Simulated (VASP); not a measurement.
# As (I2_13) in VASP: further runs, part 2 of 2

VASP 6.6.1.

## 3. Single point, PBE

This run uses another cell than the first one, of 24.13 Å³/atom.

INCAR reads:

```
  PREC = Accurate
  ENCUT = 520
  EDIFF = 1E-7
  ISMEAR = 0
  SIGMA = 0.1
  LREAL = F
  LASPH = T
  NELM = 60
  ALGO = Normal
  ISIF = 2
  LWAVE = F
  LCHARG = T
  GGA = PE
  LELF = T
  LVHAR = T
  NBANDS = 18
```

KPOINTS reads:

```
regular mesh
0
Gamma
  4 4 4
```

POSCAR reads:

```
As
1.0
   -2.8897076105      2.8897076105      2.8897076105
    2.8897076105     -2.8897076105      2.8897076105
    2.8897076105      2.8897076105     -2.8897076105
As
4
Direct
    0.0698485237      0.0698485237      0.0698485237
    0.5000000000      0.0000000000      0.4301514763
    0.0000000000      0.4301514763      0.5000000000
    0.4301514763      0.5000000000      0.0000000000
```

Potentials or basis: VASP PAW PBE potentials, release 64 (As).

Command:

```bash
$ cat potpaw_PBE.64/As/POTCAR > POTCAR
$ mpirun -np 1 vasp_std > vasp.out
```

OUTCAR:

```text
PREC = Accurate
   ENCUT = 520
   EDIFF = 1E-7
   ISMEAR = 0
   LREAL = F
   LASPH = T
   NELM = 60
   ISIF = 2
   GGA = PE

 ion  position               nearest neighbor table
   1  0.070  0.070  0.070-   2 2.52   3 2.52   4 2.52
   2  0.500  0.000  0.430-   1 2.52   3 2.52   4 2.52
   3  0.000  0.430  0.500-   1 2.52   4 2.52   2 2.52
   4  0.430  0.500  0.000-   1 2.52   2 2.52   3 2.52

  LATTYP: Found a body centered cubic cell.
 ALAT       =     5.7794152210
[... 347 lines left out ...]

  FORCE on cell =-STRESS in cart. coord.  units (eV):
  Direction    XX          YY          ZZ          XY          YZ          ZX
  --------------------------------------------------------------------------------------
  -------------------------------------------------------------------------------------
  Total        0.1486213      0.1486213      0.1486213      0.0000000      0.0000000      0.0000000
  in kB        2.4670052      2.4670052      2.4670052      0.0000000      0.0000000      0.0000000
  external PRESSURE =       2.4670052 kB  Pullay stress =       0.0000000 kB

 VOLUME and BASIS-vectors are now :
 -----------------------------------------------------------------------------
  energy-cutoff  :      520.00
  volume of cell :       96.52
      direct lattice vectors                 reciprocal lattice vectors
    -2.889707610  2.889707610  2.889707610     0.000000000  0.173027886  0.173027886
     2.889707610 -2.889707610  2.889707610     0.173027886  0.000000000  0.173027886
     2.889707610  2.889707610 -2.889707610     0.173027886  0.173027886  0.000000000

 POSITION                                       TOTAL-FORCE (eV/Angst)
 -----------------------------------------------------------------------------------
      0.20184      0.20184      0.20184        -0.019454     -0.019454     -0.019454
     -0.20184      2.68787      0.20184         0.019454      0.019454     -0.019454
      2.68787      0.20184     -0.20184         0.019454     -0.019454      0.019454
      0.20184     -0.20184      2.68787        -0.019454      0.019454      0.019454
 -----------------------------------------------------------------------------------
    total drift:                               -0.000000     -0.000000     -0.000000

  FREE ENERGIE OF THE ION-ELECTRON SYSTEM (eV)
  ---------------------------------------------------
  free  energy   TOTEN  =       -18.5980965464 eV

  energy  without entropy=      -18.5980965464  energy(sigma->0) =      -18.59809655
```

OSZICAR:

```text
N       E                     dE             d eps       ncg     rms          rms(c)
DAV:   1     0.680901945815E+02    0.68090E+02   -0.77893E+03   288   0.925E+02
DAV:   2    -0.139231419383E+02   -0.82013E+02   -0.78984E+02   384   0.146E+02
DAV:   3    -0.186059630743E+02   -0.46828E+01   -0.46424E+01   358   0.351E+01
DAV:   4    -0.186443276880E+02   -0.38365E-01   -0.38344E-01   368   0.363E+00
DAV:   5    -0.186445389148E+02   -0.21123E-03   -0.21122E-03   342   0.289E-01    0.450E+00
DAV:   6    -0.186134155901E+02    0.31123E-01   -0.14262E-02   318   0.658E-01    0.270E+00
DAV:   7    -0.185973976799E+02    0.16018E-01   -0.33014E-02   306   0.101E+00    0.142E-01
DAV:   8    -0.185979132877E+02   -0.51561E-03   -0.10777E-03   352   0.168E-01    0.491E-02
DAV:   9    -0.185980952986E+02   -0.18201E-03   -0.23770E-04   322   0.846E-02    0.222E-02
DAV:  10    -0.185980953534E+02   -0.54739E-07   -0.95699E-06   368   0.175E-02    0.815E-03
DAV:  11    -0.185980961479E+02   -0.79456E-06   -0.42818E-06   310   0.109E-02    0.218E-03
DAV:  12    -0.185980964529E+02   -0.30494E-06   -0.15846E-07   280   0.217E-03    0.529E-04
DAV:  13    -0.185980965464E+02   -0.93499E-07   -0.73787E-08   204   0.162E-03
   1 F= -.18598097E+02 E0= -.18598097E+02  d E =-.868101E-11
```

stdout:

```text
POSCAR found type information on POSCAR As
 POSCAR found :  1 types and       4 ions
 scaLAPACK will be used
 LDA part: xc-table for (Slater+PW92), standard interpolation
 POSCAR, INCAR and KPOINTS ok, starting setup
 FFT: planning ... GRIDC
 FFT: planning ... GRID_SOFT
 FFT: planning ... GRID
 WAVECAR not read
 entering main loop
```

Wall time 13 s (1 thread of AMD EPYC 9R45 (Zen 5), shared host); peak memory 0.19 GiB.

Results:

* Free energy: -18.5981 eV
* Pressure: 0.2 GPa
* Largest force: 0.034 eV/Å
* Band gap on the k mesh: 1.41 eV (least direct gap 1.57 eV)

Forces in eV/Å, atoms in the order of the input:
```
As  -0.019 -0.019 -0.019
As   0.019  0.019 -0.019
As   0.019 -0.019  0.019
As  -0.019  0.019  0.019
```

A k mesh can miss the band edges.

## 4. Relaxation of cell and atoms, PBE

INCAR reads:

```
SYSTEM = As
ALGO     = Normal         ! electronic algorithm
EDIFF    = 1E-7           ! SCF threshold, eV
EDIFFG   = -0.04          ! ionic threshold
ENCUT    = 600            ! plane-wave cutoff, eV
GGA      = PE             ! functional
IBRION   = 2              ! ionic algorithm
ISIF     = 3              ! what is computed and relaxed
ISMEAR   = 0              ! smearing method
LASPH    = .True.         ! aspherical terms in the spheres
LCHARG   = .False.        ! write CHGCAR
LREAL    = .False.        ! projectors in reciprocal space
LWAVE    = .False.        ! write WAVECAR
NELM     = 100            ! most SCF steps
NSW      = 90             ! ionic steps
PREC     = Accurate       ! precision mode
SIGMA    = 0.1            ! smearing width, eV
```

KPOINTS reads:

```
k-points
0
Gamma
  4 4 4
  0 0 0
```

POSCAR reads:

```
As
1.0
   -2.7483155000      2.7483155000      2.7483155000
    2.7483155000     -2.7483155000      2.7483155000
    2.7483155000      2.7483155000     -2.7483155000
As
4
Direct
    0.1433936700      0.1433936700      0.1433936700
    0.5000000000      0.0000000000      0.3566063300
    0.0000000000      0.3566063300      0.5000000000
    0.3566063300      0.5000000000      0.0000000000
```

Command:

```bash
$ cat potpaw_PBE.64/As/POTCAR > POTCAR
$ mpirun -np 1 vasp_std > vasp.out
```

Run time: 1.8 min. Hardware: 1 thread of AMD EPYC 9R45 (Zen 5), shared host; peak memory 0.2 GiB.

The run converged. Its results:

```
Free energy                           : -18.5982 eV
Relaxed volume                        : 24.22 Å³/atom
Relaxed cell                          : a = 5.011 Å, b = 5.011 Å, c = 5.011 Å, α = 109.47°, β = 109.47°, γ = 109.47°
Space group after relaxing (to 0.1 Å) : I2_13 (No. 199)
Energy gained by relaxing             : 1478.6 meV/atom
Ionic steps                           : 13
Pressure after relaxing               : 0.0 GPa
Band gap on the k mesh                : 1.40 eV (least direct gap 1.56 eV)
```

The path:
```tsv
step	energy change (eV)	largest force (eV/Å)	pressure (GPa)	volume (Å³)
1	0.0000	6.0133	48.20	83.03
2	-1.8650	1.8131	-9.34	182.97
3	-5.4687	0.2655	-3.29	122.71
4	-5.5044	0.4744	-2.20	119.93
5	-5.5130	0.6706	-1.13	117.49
6	-5.5127	0.6069	-1.48	118.26
7	-5.6050	0.5207	-1.51	115.43
8	-5.8150	0.2316	-1.50	107.19
9	-5.8543	0.3994	-0.13	91.91
10	-5.9092	0.0785	-0.96	98.86
11	-5.9103	0.1122	-0.90	98.14
12	-5.8914	0.2839	2.29	93.99
13	-5.9145	0.0013	-0.01	96.87
```

Final structure:
```cif
data_structure
_symmetry_space_group_name_H-M 'P 1'
_symmetry_Int_Tables_number 1
_cell_length_a 5.0111
_cell_length_b 5.0111
_cell_length_c 5.0111
_cell_angle_alpha 109.471
_cell_angle_beta 109.471
_cell_angle_gamma 109.471
_cell_volume 96.87
loop_
_atom_site_label
_atom_site_type_symbol
_atom_site_fract_x
_atom_site_fract_y
_atom_site_fract_z
_atom_site_occupancy
As1 As 0.06971 0.06971 0.06971 1
As2 As 0.50000 0.00000 0.43029 1
As3 As 0.00000 0.43029 0.50000 1
As4 As 0.43029 0.50000 0.00000 1
```

Levels at points of the mesh, in eV from the valence-band top:
```
           k point  band 7  band 8  band 9  band 10  band 11  band 12  band 13  band 14
(0.00, 0.00, 0.00)   -2.65   -2.65   -2.65    -2.16     2.28     2.28     2.28     5.95
(0.50, 0.00, 0.00)   -1.65   -1.51   -0.43    -0.37     1.40     1.95     2.95     3.28
(0.50, 0.50, 0.50)   -4.89   -0.91   -0.91    -0.91     4.42     4.42     4.42     5.09
```

Caveat: the volume moved by over 15 % at a fixed basis, so the end points are rough.

## 5. The runs side by side

| task | cell | cutoff (eV) | gap on the mesh (eV) | pressure (GPa) | largest force (eV/Å) |
| --- | --- | --- | --- | --- | --- |
| single point | a = 4.760 Å, angles 109.5°, 4 atoms, atomic positions A | 520 | 1.43 | 48.2 | 6.01 |
| single point | a = 5.005 Å, angles 109.5°, 4 atoms, atomic positions B | 520 | 1.41 | 0.2 | 0.03 |
| relaxation of cell and atoms | relaxed from a = 4.760 Å, angles 109.5°, 4 atoms, atomic positions A | 600 | 1.40 | 0.0 | - |

Alike in all rows: level PBE; potentials or basis VASP PAW PBE potentials, release 64 (As); no spin polarisation; k mesh 4 × 4 × 4; smearing gaussian 0.1 eV.

Caveats: the cell stands under pressure (at least some runs); forces of over 1 eV/Å act on the atoms, so gaps and moduli don't describe the material at rest (at least some runs); the volume moved by over 15 % at a fixed basis, so the end points are rough (at least some runs).

Absolute energies hang on the potentials; compare differences alone.
